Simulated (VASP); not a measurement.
Write the native input for VASP 6.6.1 that does the following.

- Task: single point
- Functional: LDA
- Potentials or basis: VASP PAW LDA potentials, release 64 (Pb_d, F)
- Cutoff: 600 eV
- k mesh: 7 × 7 × 7
- Occupations: fermi-dirac, width 0.03 eV
- Spin: no spin polarisation
- Dipole correction: no
- Further INCAR settings: ALGO = Normal; EDIFF = 1e-06; NBANDS = 21

The structure of PbF2 lies in POSCAR:

```
PbF2
1.0
    0.0000000000      2.9698500000      2.9104530000
    2.9698500000      0.0000000000      2.9104530000
    2.9698500000      2.9698500000      0.0000000000
Pb F
1 2
Direct
    0.0000000000      0.0000000000      0.0000000000
    0.2500000000      0.2500000000      0.2500000000
    0.7500000000      0.7500000000      0.7500000000
```

This cell differs from its parent crystal: zz strain of -2 %.

The input as run:

INCAR

```
SYSTEM = PbF2
  ALGO = Normal
  EDIFF = 1E-6
  ENCUT = 600
  GGA_COMPAT = .False.
  ISIF = 2
  ISMEAR = -1
  LASPH = .True.
  LCHARG = .True.
  LELF = .True.
  LREAL = .False.
  LVHAR = .True.
  LWAVE = .False.
  NBANDS = 21
  NELM = 120
  PREC = Accurate
  SIGMA = 0.03
```

KPOINTS

```
k-points
0
Gamma
  7 7 7
  0 0 0
```

Potentials or basis: VASP PAW LDA potentials, release 64 (Pb_d, F).

Run with:

```sh
$ cat potpaw_LDA.64/Pb_d/POTCAR potpaw_LDA.64/F/POTCAR > POTCAR
$ mpirun -np 1 vasp_std > vasp.out
```

Results of the run:

```
Pressure               : -3.6 GPa
Band gap on the k mesh : 4.17 eV (least direct gap 4.47 eV)
```

Caveat: the cell differs from its parent crystal (zz strain of -2 %); the cell stands under tension; spin-orbit coupling is left out, which moves the levels of the heavy elements.

It took 67 s on 1 thread of Intel Xeon 8481C, on a shared host, peak memory 0.2 GiB.
